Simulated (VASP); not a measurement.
WS2, 3 atoms in the cell. The cell holds a slab with vacuum, 3 atoms: a = 3.126 Å, b = 3.126 Å, c = 24.970 Å, α = 90.00°, β = 90.00°, γ = 120.00°. 

```yaml
Program: VASP 6.6.1
Task: single point
Functional: PBEsol
Dispersion: D3(BJ)
Potentials_or_basis: VASP PAW PBE potentials, release 64 (S, W_sv)
Cutoff: 400 eV
k_mesh: 12 × 12 × 1
Occupations: gaussian, width 0.04 eV
Spin: no spin polarisation
Dipole_correction: yes
Further_INCAR_settings: ALGO = Normal; EDIFF = 1e-06; NBANDS = 20; NELMDL = -8
```

Potentials or basis: VASP PAW PBE potentials, release 64 (S, W_sv).

Run with:

```console
$ cat potpaw_PBE.64/S/POTCAR potpaw_PBE.64/W_sv/POTCAR > POTCAR
$ mpirun -np 1 vasp_std > vasp.out
```

Hardware: 1 thread of Intel(R) Xeon(R) Processor (Emerald Rapids), on a shared host.

Q: Estimate the wall time of this run.

A: Wall time 100 s on 1 thread of Intel(R) Xeon(R) Processor (Emerald Rapids), on a shared host, peak memory 0.26 GiB. Counts: scf iterations 25, k points 19.
